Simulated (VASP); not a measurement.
# TiC (Fm-3m) in VASP: single point with PBE+D3(BJ)

Aim: the single point of TiC with PBE+D3(BJ).

All numbers are computed with VASP 6.6.1; they aren't measurements. Logs are shortened: lines on timing, memory, paths and dates and some standing lists are left out, and cuts for length are marked.

## 1. The cell of the first run

It takes space group Fm-3m (No. 225, cubic). The conventional cell has a = 4.291 Å, b = 4.291 Å, c = 4.291 Å, α = 90.00°, β = 90.00°, γ = 90.00°. Ti (site symmetry m-3m) has 6 C at 2.15 Å within 2.8 Å. Within 2.8 Å of C (site symmetry m-3m) lie 6 Ti at 2.15 Å.

## 2. Single point, PBE+D3(BJ)

Input file INCAR:

```
SYSTEM = TiC
PREC = Accurate
ENCUT = 600
EDIFF = 1E-6
ISMEAR = 0
SIGMA = 0.1
LREAL = .FALSE.
LASPH = .TRUE.
NELM = 120
ALGO = Normal
ISIF = 2
LWAVE = .FALSE.
LCHARG = .FALSE.
GGA = PE
IVDW = 12
NBANDS = 15
GGA_COMPAT = .FALSE.
```

Input file KPOINTS:

```
regular mesh
0
G
  16 16 16
  0 0 0
```

Input file POSCAR:

```
TiC
1.0
    0.0000000000      2.1453566588      2.1453566588
    2.1453566588      0.0000000000      2.1453566588
    2.1453566588      2.1453566588      0.0000000000
Ti C
1 1
Direct
    0.0000000000      0.0000000000      0.0000000000
    0.5000000000      0.5000000000      0.5000000000
```

Potentials or basis: VASP PAW PBE potentials, release 64 (Ti_sv, C).

Launch:

```sh
$ cat potpaw_PBE.64/Ti_sv/POTCAR potpaw_PBE.64/C/POTCAR > POTCAR
$ mpirun -np 1 vasp_std > vasp.out
```

OUTCAR:

```text
SYSTEM = TiC
   PREC = Accurate
   ENCUT = 600
   EDIFF = 1E-6
   ISMEAR = 0
   LREAL = .FALSE.
   LASPH = .TRUE.
   NELM = 120
   ISIF = 2
   GGA = PE
   IVDW = 12
 IVDW          = 12

 ion  position               nearest neighbor table
   1  0.000  0.000  0.000-   2 2.15   2 2.15   2 2.15   2 2.15   2 2.15   2 2.15
   2  0.500  0.500  0.500-   1 2.15   1 2.15   1 2.15   1 2.15   1 2.15   1 2.15

  LATTYP: Found a face centered cubic cell.
 ALAT       =     4.2907133176

  Lattice vectors:

 A1 = (   0.0000000000,   2.1453566588,   2.1453566588)
 A2 = (   2.1453566588,   0.0000000000,   2.1453566588)
 A3 = (   2.1453566588,   2.1453566588,   0.0000000000)

Analysis of symmetry for initial positions (statically):
=====================================================================
 Subroutine PRICEL returns:
 Original cell was already a primitive cell.

 Routine SETGRP: Setting up the symmetry group for a
 face centered cubic supercell.

 Subroutine GETGRP returns: Found 48 space group operations
 (whereof 48 operations were pure point group operations)
 out of a pool of 48 trial point group operations.

The static configuration has the point symmetry O_h .

Analysis of symmetry for dynamics (positions and initial velocities):
=====================================================================
 Subroutine PRICEL returns:
 Original cell was already a primitive cell.

 Routine SETGRP: Setting up the symmetry group for a
 face centered cubic supercell.

 Subroutine GETGRP returns: Found 48 space group operations
 (whereof 48 operations were pure point group operations)
 out of a pool of 48 trial point group operations.

The dynamic configuration has the point symmetry O_h .

 Subroutine INISYM returns: Found 48 space group operations
 (whereof 48 operations are pure point group operations),
 and found     1 'primitive' translations

----------------------------------------------------------------------------------------

                                     Primitive cell

  volume of cell :      19.7482

  direct lattice vectors                    reciprocal lattice vectors
     0.000000000  2.145356659  2.145356659    -0.233061481  0.233061481  0.233061481
     2.145356659  0.000000000  2.145356659     0.233061481 -0.233061481  0.233061481
     2.145356659  2.145356659  0.000000000     0.233061481  0.233061481 -0.233061481

  length of vectors
     3.033992483  3.033992483  3.033992483     0.403674326  0.403674326  0.403674326

  position of ions in fractional coordinates (direct lattice)
     0.000000000  0.000000000  0.000000000
     0.500000000  0.500000000  0.500000000

  ion indices of the primitive-cell ions
   primitive index   ion index
                 1           1
                 2           2

----------------------------------------------------------------------------------------

 KPOINTS: regular mesh

Automatic generation of k-mesh.
 Grid dimensions read from file:
 generate k-points for:   16   16   16

 Generating k-lattice:

  Cartesian coordinates                     Fractional coordinates (reciprocal lattice)
    -0.014566343  0.014566343  0.014566343     0.062500000  0.000000000  0.000000000
     0.014566343 -0.014566343  0.014566343     0.000000000  0.062500000  0.000000000
     0.014566343  0.014566343 -0.014566343     0.000000000  0.000000000  0.062500000

  Length of vectors
     0.025229645  0.025229645  0.025229645

  Shift w.r.t. Gamma in fractional coordinates (k-lattice)
     0.000000000  0.000000000  0.000000000

 Subroutine IBZKPT returns following result:
 ===========================================

 Found    145 irreducible k-points:

 Following reciprocal coordinates:
            Coordinates               Weight
  0.000000  0.000000  0.000000      1.000000
  0.062500  0.000000  0.000000      8.000000
  0.125000  0.000000  0.000000      8.000000
  0.187500  0.000000  0.000000      8.000000
  0.250000  0.000000  0.000000      8.000000
  0.312500  0.000000  0.000000      8.000000
[... 16 lines left out ...]
 -0.125000  0.062500  0.000000     24.000000
 -0.062500  0.062500  0.000000     12.000000
 [... further k-points ...]
   k-points           NKPTS =    145   k-points in BZ     NKDIM =    145   number of bands    NBANDS=     15
   number of dos      NEDOS =    301   number of ions     NIONS =      2
   total plane-waves  NPLWV =  13824
   dimension x,y,z NGX =    24 NGY =   24 NGZ =   24
   dimension x,y,z NGXF=    48 NGYF=   48 NGZF=   48
   ions per type =               1   1
   NGX,Y,Z   is equivalent  to a cutoff of  13.15, 13.15, 13.15 a.u.
   NGXF,Y,Z  is equivalent  to a cutoff of  26.30, 26.30, 26.30 a.u.
 SYSTEM =  TiC
   PREC   = accura    normal or accurate (medium, high low for compatibility)
   ISTART =      0    job   : 0-new  1-cont  2-samecut
   ICHARG =      2    charge: 1-file 2-atom 10-const
   ISPIN  =      1    spin polarized calculation?
   LNONCOLLINEAR =      F non collinear calculations
   LSORBIT =      F    spin-orbit coupling
   LASPH  =      T    aspherical Exc in radial PAW
   ENCUT  =  600.0 eV  44.10 Ry    6.64 a.u.   6.06  6.06  6.06*2*pi/ulx,y,z
   NELM   =    120;   NELMIN=  2; NELMDL= -5     # of ELM steps
   EDIFF  = 0.1E-05   stopping-criterion for ELM
   LREAL  =      F    real-space projection
   EDIFFG = 0.1E-04   stopping-criterion for IOM
   NSW    =      0    number of steps for IOM
   IBRION =     -1    ionic relax: 0-MD 1-quasi-New 2-CG
   NFREE  =      0    steps in history (QN), initial steepest desc. (CG)
   ISIF   =      2    stress and relaxation
   ISYM   =      2    0-nonsym 1-usesym 2-fastsym
   POTIM  = 0.5000    time-step for ionic-motion
   TEBEG  =    0.0;   TEEND  =   0.0 temperature during run
   PSTRESS=    0.0 pullay stress
   NELECT =      16.0000    total number of electrons
   NUPDOWN=      -1.0000    fix difference up-down
   EMIN   =  10.00;   EMAX   =-10.00  energy-range for DOS
   EFERMI =   0.00;   METHOD = LEGACY
   ISMEAR =     0;   SIGMA  =   0.10  broadening in eV -4-tet -1-fermi 0-gaus
   EFERMI_NEDOS =   21; number of points for ismear=-14 and -15
   IALGO  =     38    algorithm
   IMIX   =      4    mixing-type and parameters
     AMIX     =   0.40;   BMIX     =  1.00
     AMIX_MAG =   1.60;   BMIX_MAG =  1.00
  volume/ion in A,a.u.               =       9.87        66.63
  Fermi-wavevector in a.u.,A,eV,Ry     =   1.526178  2.884059 31.690972  2.329221
  Thomas-Fermi vector in A             =   2.634247
   LORBIT       =      0    0 simple, 1 ext, 2 COOP (PROOUT), +10 PAW based schemes
   GGA     = PE    functional components
   LHFCALC =     F    Hartree Fock is set to
   AEXX    =    0.0000 exact exchange contribution
   IVDW    =    12    specifies the selected vdW correction
   LEPSILON=     F    determine dielectric tensor
   LRPA    =     F    only Hartree local field effects (RPA)
 non-spin polarized calculation
 Gauss-broadening in eV      SIGMA  =   0.10
  energy-cutoff  :      600.00
  volume of cell :       19.75
 maximum number of plane-waves:       684
   NGX = 13   NGY = 13   NGZ = 13

 number of electron      16.0000003 magnetization

 Free energy of the ion-electron system (eV)
  ---------------------------------------------------
  ext. energy  EPLUGINS =         0.00000000
  ---------------------------------------------------
  free energy    TOTEN  =       -18.69497889 eV

  energy without entropy =      -18.69300520  energy(sigma->0) =      -18.69399205

 E-fermi :   9.7428     XC(G=0): -12.8452

 val. band max:        9.7385700279   @ k =   0.1250   0.1250   0.0000
 cond. band min:       9.7469376863   @ k =   0.1250   0.0625   0.0000
 fundamental gap:      0.0083676583
 Fermi energy:         9.7427875688

 k-point     1 :       0.0000    0.0000    0.0000
  band No.  band energies     occupation
      1     -46.7576      2.00000
      2     -22.7665      2.00000
      3     -22.7665      2.00000
      4     -22.7665      2.00000
      5      -2.7807      2.00000
      6      10.4526      0.00000
      7      10.4526      0.00000
      8      10.4526      0.00000
      9      11.4617      0.00000
     10      11.4617      0.00000
     11      11.4617      0.00000
     12      11.5228      0.00000
     13      11.5228      0.00000
     14      20.6526      0.00000
     15      23.8945      0.00000

 k-point     2 :       0.0625    0.0000    0.0000
  band No.  band energies     occupation
      1     -46.7545      2.00000
      2     -22.7884      2.00000
      3     -22.7686      2.00000
      4     -22.7686      2.00000
      5      -2.6891      2.00000
      6       9.9952      0.00036
      7      10.2395      0.00000
      8      10.2395      0.00000
      9      10.8018      0.00000
     10      10.8018      0.00000
     11      11.7142      0.00000
     12      12.5304      0.00000
     13      12.5304      0.00000
     14      20.8109      0.00000
     15      23.9446      0.00000

 k-point     3 :       0.1250    0.0000    0.0000
  band No.  band energies     occupation
      1     -46.7456      2.00000
      2     -22.8502      2.00000
      3     -22.7743      2.00000
      4     -22.7743      2.00000
      5      -2.4199      2.00000
      6       9.0986      2.00000
      7       9.4495      1.99997
      8       9.4495      1.99997
      9      10.8861      0.00000
     10      10.8861      0.00000
     11      12.0618      0.00000
     12      13.6272      0.00000
     13      13.6272      0.00000
     14      21.1913      0.00000
     15      24.0046      0.00000
[... 343 lines left out ...]
 k-point    23 :      -0.1250    0.0625    0.0000
  band No.  band energies     occupation
      1     -46.7390      2.00000
      2     -22.8860      2.00000
      3     -22.7946      2.00000
      4     -22.7713      2.00000
      5      -2.2195      2.00000
      6       8.6012      2.00000
      7       8.9225      2.00000
      8       9.1375      2.00000
      9      10.7722      0.00000
     10      11.3451      0.00000
     11      12.3802      0.00000
     12      13.4788      0.00000
     13      14.6257      0.00000
     14      21.4458      0.00000
     15      24.0094      0.00000

 k-point    24 :      -0.0625    0.0625    0.0000
  band No.  band energies     occupation
      1     -46.7494      2.00000
      2     -22.8185      2.00000
      3     -22.7809      2.00000
      4     -22.7677      2.00000
      5      -2.5392      2.00000
      6       9.5214      1.99826
      7       9.7104      1.35267
      8       9.7112      1.34540
      9      10.5677      0.00000
     10      11.1698      0.00000
     11      12.0720      0.00000
     12      12.6653      0.00000
     13      13.5476      0.00000
     14      21.0535      0.00000
     15      23.9998      0.00000

 [... further k-points ...]

------------------------ aborting loop because EDIFF is reached ----------------------------------------

 Edisp (eV)   -0.91745

 E8    (eV) :    -0.3942

  FORCE on cell =-STRESS in cart. coord.  units (eV):
  Direction    XX          YY          ZZ          XY          YZ          ZX
  --------------------------------------------------------------------------------------
  -------------------------------------------------------------------------------------
  Total       0.02202     0.02202     0.02202    -0.00000    -0.00000     0.00000
  in kB       1.78621     1.78621     1.78621    -0.00000    -0.00000     0.00000
  external pressure =        1.79 kB  Pullay stress =        0.00 kB

 VOLUME and BASIS-vectors are now :
 -----------------------------------------------------------------------------
  energy-cutoff  :      600.00
  volume of cell :       19.75
      direct lattice vectors                 reciprocal lattice vectors
     0.000000000  2.145356659  2.145356659    -0.233061481  0.233061481  0.233061481
     2.145356659  0.000000000  2.145356659     0.233061481 -0.233061481  0.233061481
     2.145356659  2.145356659  0.000000000     0.233061481  0.233061481 -0.233061481

 POSITION                                       TOTAL-FORCE (eV/Angst)
 -----------------------------------------------------------------------------------
      0.00000      0.00000      0.00000        -0.000000      0.000000      0.000000
      2.14536      2.14536      2.14536         0.000000     -0.000000     -0.000000
 -----------------------------------------------------------------------------------
    total drift:                                0.000000     -0.000000     -0.000000

  FREE ENERGIE OF THE ION-ELECTRON SYSTEM (eV)
  ---------------------------------------------------
  free  energy   TOTEN  =       -19.6124330592 eV

  energy  without entropy=      -19.6104593681  energy(sigma->0) =      -19.61144621
```

Wall time 28 s (1 thread of Intel Xeon (Emerald Rapids), shared host); peak memory 0.19 GiB.

Results:

```yaml
Free_energy: -19.6124 eV
Pressure: 0.2 GPa
Band_gap_on_the_k_mesh: zero (bands 8 and 9 overlap by 1.11 eV)
Dispersion_energy_per_atom: -0.459 eV
```
